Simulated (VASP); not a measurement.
# Cr (I4/mmm) in VASP: a series of runs, part 2 of 2

VASP 6.6.1. The steps go on from the part before.

**3. Single point, PBEsol (strain +0.050 along x and y, +0.000 along z)**

INCAR reads:

```
SYSTEM = Cr
PREC = Accurate ; ENCUT = 520
EDIFF = 1E-6 ; ISMEAR = 0
SIGMA = 0.15 ; LREAL = .False.
LASPH = .True. ; NELM = 100
ALGO = Fast ; ISIF = 2
LWAVE = .False. ; LCHARG = .False.
GGA = PS ; NBANDS = 12
```

KPOINTS reads:

```
regular mesh
0
Gamma
  24 24 24
  0 0 0
```

POSCAR reads:

```
Cr
1.0
   -1.5140475000      1.5140475000      1.4419500000
    1.5140475000     -1.5140475000      1.4419500000
    1.5140475000      1.5140475000     -1.4419500000
Cr
1
Direct
    0.0000000000      0.0000000000      0.0000000000
```

Potentials or basis: VASP PAW PBE potentials, release 64 (Cr_pv).

Run with:

```
$ cat potpaw_PBE.64/Cr_pv/POTCAR > POTCAR
$ mpirun -np 1 vasp_std > vasp.out
```

OUTCAR:

```text
SYSTEM = Cr
   PREC = Accurate
   ENCUT = 520
   EDIFF = 1E-6
   ISMEAR = 0
   LREAL = .False.
   LASPH = .True.
   NELM = 100
   ISIF = 2
   GGA = PS

 ion  position               nearest neighbor table
   1  0.000  0.000  0.000-

  LATTYP: Found a body centered tetragonal cell.
 ALAT       =     3.0280950000
 C/A-ratio  =     0.9523809524

  Lattice vectors:

 A1 = (  -1.5140475000,   1.5140475000,   1.4419500000)
 A2 = (   1.5140475000,  -1.5140475000,   1.4419500000)
 A3 = (   1.5140475000,   1.5140475000,  -1.4419500000)

Analysis of symmetry for initial positions (statically):
=====================================================================
 Subroutine PRICEL returns:
 Original cell was already a primitive cell.

 Routine SETGRP: Setting up the symmetry group for a
 body centered tetragonal supercell.

 Subroutine GETGRP returns: Found 16 space group operations
 (whereof 16 operations were pure point group operations)
 out of a pool of 16 trial point group operations.

The static configuration has the point symmetry D_4h.

Analysis of symmetry for dynamics (positions and initial velocities):
=====================================================================
 Subroutine PRICEL returns:
 Original cell was already a primitive cell.

 Routine SETGRP: Setting up the symmetry group for a
 body centered tetragonal supercell.

 Subroutine GETGRP returns: Found 16 space group operations
 (whereof 16 operations were pure point group operations)
 out of a pool of 16 trial point group operations.

The dynamic configuration has the point symmetry D_4h.

 Subroutine INISYM returns: Found 16 space group operations
 (whereof 16 operations are pure point group operations),
 and found     1 'primitive' translations

----------------------------------------------------------------------------------------

                                     Primitive cell

[... 110 lines left out ...]
  Fermi-wavevector in a.u.,A,eV,Ry     =   1.585035  2.995282 34.182405  2.512336
  Thomas-Fermi vector in A             =   2.684561
   LORBIT       =      0    0 simple, 1 ext, 2 COOP (PROOUT), +10 PAW based schemes
   GGA     = PS    functional components
   LHFCALC =     F    Hartree Fock is set to
   AEXX    =    0.0000 exact exchange contribution
   IVDW    =     0    specifies the selected vdW correction
   LEPSILON=     F    determine dielectric tensor
   LRPA    =     F    only Hartree local field effects (RPA)
 non-spin polarized calculation
 RMM-DIIS sequential band-by-band and
 Gauss-broadening in eV      SIGMA  =   0.15
  energy-cutoff  :      520.00
  volume of cell :       13.22
 maximum number of plane-waves:       370
   NGX =  9   NGY =  9   NGZ =  9

 number of electron      12.0000002 magnetization

 Free energy of the ion-electron system (eV)
  ---------------------------------------------------
  ext. energy  EPLUGINS =         0.00000000
  ---------------------------------------------------
  free energy    TOTEN  =        -9.97400623 eV

  energy without entropy =       -9.96502932  energy(sigma->0) =       -9.96951778

 E-fermi :   9.0081     XC(G=0): -13.0583

 val. band max:        9.0072198987   @ k =  -0.1667   0.1667   0.0417
 cond. band min:       9.0099192316   @ k =  -0.2500  -0.2917   0.1667
 fundamental gap:      0.0026993329
 Fermi energy:         9.0081260533

 k-point     1 :       0.0000    0.0000    0.0000
  band No.  band energies     occupation
      1     -33.7410      2.00000
      2     -33.7410      2.00000
      3     -33.7139      2.00000
      4       1.6455      2.00000
      5       8.0380      2.00000
      6       8.3881      2.00000
      7       8.3881      2.00000
      8       9.7562      0.00000
      9      10.1067      0.00000
     10      16.0366      0.00000
     11      29.9060      0.00000
     12      29.9061      0.00000
[... 331 lines left out ...]
 k-point    24 :       0.4583    0.0417   -0.0000
  band No.  band energies     occupation
      1     -34.3195      2.00000
      2     -33.9425      2.00000
      3     -33.7452      2.00000
      4       5.2281      2.00000
      5       6.8654      2.00000
      6       9.5992      0.00000
      7      10.0214      0.00000
      8      10.5010      0.00000
      9      11.5252      0.00000
     10      16.0306      0.00000
     11      17.6607      0.00000
     12      24.7790      0.00000

 [... further k-points ...]
[... 5 lines left out ...]
  --------------------------------------------------------------------------------------
  -------------------------------------------------------------------------------------
  Total       -3.0866397     -3.0866397     -2.0664697      0.0000000      0.0000000      0.0000000
  in kB     -374.0307719   -374.0307719   -250.4092820      0.0000000      0.0000000      0.0000000
  external PRESSURE =    -332.8236086 kB  Pullay stress =       0.0000000 kB

 VOLUME and BASIS-vectors are now :
 -----------------------------------------------------------------------------
  energy-cutoff  :      520.00
  volume of cell :       13.22
      direct lattice vectors                 reciprocal lattice vectors
    -1.514047500  1.514047500  1.441950000     0.000000000  0.330240630  0.346752661
     1.514047500 -1.514047500  1.441950000     0.330240630  0.000000000  0.346752661
     1.514047500  1.514047500 -1.441950000     0.330240630  0.330240630  0.000000000

 POSITION                                       TOTAL-FORCE (eV/Angst)
 -----------------------------------------------------------------------------------
      0.00000      0.00000      0.00000        -0.000000     -0.000000     -0.000000
 -----------------------------------------------------------------------------------
    total drift:                                0.000000     -0.000000      0.000000

  FREE ENERGIE OF THE ION-ELECTRON SYSTEM (eV)
  ---------------------------------------------------
  free  energy   TOTEN  =        -9.9740062313 eV

  energy  without entropy=       -9.9650293203  energy(sigma->0) =       -9.96951778
```

OSZICAR:

```text
N       E                     dE             d eps       ncg     rms          rms(c)
DAV:   1     0.815303782460E+02    0.81530E+02   -0.71084E+03 25572   0.116E+03
DAV:   2    -0.107349742373E+02   -0.92265E+02   -0.89088E+02 25928   0.295E+02
DAV:   3    -0.120504128360E+02   -0.13154E+01   -0.13062E+01 28668   0.424E+01
DAV:   4    -0.120579912355E+02   -0.75784E-02   -0.75782E-02 27628   0.323E+00
DAV:   5    -0.120580906186E+02   -0.99383E-04   -0.99385E-04 28148   0.342E-01    0.122E+01
RMM:   6    -0.100151743517E+02    0.20429E+01   -0.60436E+00 27139   0.282E+01    0.255E+00
RMM:   7    -0.998614304969E+01    0.29031E-01   -0.14875E-01 28350   0.459E+00    0.127E+00
RMM:   8    -0.997568465129E+01    0.10458E-01   -0.17075E-02 29720   0.117E+00    0.330E-01
RMM:   9    -0.997398436737E+01    0.17003E-02   -0.49404E-03 29052   0.854E-01    0.337E-02
RMM:  10    -0.997400782302E+01   -0.23456E-04   -0.19372E-04 29942   0.208E-01    0.113E-02
RMM:  11    -0.997400574363E+01    0.20794E-05   -0.26222E-05 30729   0.738E-02    0.260E-03
RMM:  12    -0.997400623125E+01   -0.48762E-06   -0.36647E-06 22260   0.254E-02
   1 F= -.99740062E+01 E0= -.99695178E+01  d E =-.897691E-02
```

stdout:

```text
POSCAR found type information on POSCAR Cr
 POSCAR found :  1 types and       1 ions
 scaLAPACK will be used
 -----------------------------------------------------------------------------
|                                                                             |
|                                                                             |
|     You enforced a specific xc type in the INCAR file but a different       |
|     I HOPE YOU KNOW WHAT YOU ARE DOING!                                     |
|                                                                             |
 -----------------------------------------------------------------------------

 LDA part: xc-table for (Slater+PW92), standard interpolation
 POSCAR, INCAR and KPOINTS ok, starting setup
 FFT: planning ... GRIDC
 FFT: planning ... GRID_SOFT
 FFT: planning ... GRID
 WAVECAR not read
 entering main loop
WARNING in EDDRMM: call to ZHEGV failed, returncode =   6  3     10
```

Wall time 76 s (1 thread of Intel Xeon Platinum 8488C (Sapphire Rapids), shared host); peak memory 0.27 GiB.

What came out:

* Free energy: -9.9740 eV
* Pressure: -33.3 GPa
* Band gap on the k mesh: zero (band 6 reaches 11.03 eV, above the bottom of band 7 at 8.32 eV)

Caveat: the cell differs from its parent crystal (strain +0.050 along x and y, +0.000 along z); the PAW data sets were made with another functional, which shifts forces and pressure a little; the run has no spin polarisation.

**4. Single point, PBEsol (strain +0.025 along x and y, +0.050 along z)**

INCAR reads:

```
SYSTEM = Cr
ALGO = Fast
EDIFF = 1E-6
ENCUT = 520
GGA = PS
ISIF = 2
ISMEAR = 0
LASPH = .True.
LCHARG = .True.
LELF = .True.
LREAL = .False.
LVHAR = .True.
LWAVE = .False.
NBANDS = 12
NELM = 80
PREC = Accurate
SIGMA = 0.15
```

KPOINTS reads:

```
k-points
0
Gamma
  24 24 24
  0 0 0
```

POSCAR reads:

```
Cr
1.0
   -1.4779987500      1.4779987500      1.5140475000
    1.4779987500     -1.4779987500      1.5140475000
    1.4779987500      1.4779987500     -1.5140475000
Cr
1
Direct
    0.0000000000      0.0000000000      0.0000000000
```

Run with:

```
$ cat potpaw_PBE.64/Cr_pv/POTCAR > POTCAR
$ mpirun -np 1 vasp_std > vasp.out
```

Run time: 79 s. Hardware: 1 thread of Intel Xeon Platinum 8488C (Sapphire Rapids), shared host; peak memory 0.26 GiB.

The run converged. Its results:

```yaml
Free_energy: -9.9850 eV
Pressure: -33.6 GPa
Band_gap_on_the_k_mesh: zero (band 6 reaches 11.01 eV, above the bottom of band 7 at 8.35 eV)
```

Stress tensor (GPa, compression positive):
```
-31.65   0.00   0.00
  0.00 -31.65   0.00
  0.00   0.00 -37.58
```

Levels at points of the mesh, in eV from the Fermi level:
```csv
k point,band 4,band 5,band 6,band 7,band 8,band 9
"(0.00, 0.00, 0.00)",-7.36,-0.80,-0.80,-0.64,0.85,1.01
"(0.50, 0.00, 0.00)",-3.81,-1.96,0.78,0.84,1.19,2.34
"(0.50, 0.50, 0.00)",-3.82,-2.16,0.97,1.04,1.26,2.37
"(0.50, 0.50, 0.50)",-3.61,-3.54,2.01,2.05,2.05,7.02
```

Caveat: the cell differs from its parent crystal (strain +0.025 along x and y, +0.050 along z); the PAW data sets were made with another functional, which shifts forces and pressure a little; the run has no spin polarisation.

**5. The runs side by side**

```csv
cell,gap on the mesh (eV),pressure (GPa)
"a = 2.539 Å, angles 108.8, 108.8, 110.8°, 1 atom",none,-26.9
"a = 2.581 Å, angles 108.2, 108.2, 112.1°, 1 atom",none,-33.3
"a = 2.581 Å, angles 110.1, 110.1, 108.2°, 1 atom",none,-33.6
```

Alike in all rows: task single point; level PBEsol; potentials or basis VASP PAW PBE potentials, release 64 (Cr_pv); no spin polarisation; k mesh 24 × 24 × 24; cutoff (eV) 520; smearing gaussian 0.15 eV.

Caveats: the PAW data sets were made with another functional, which shifts forces and pressure a little; the run has no spin polarisation.

Total energies depend on the potentials used, so only differences within one code and one set of settings carry meaning.
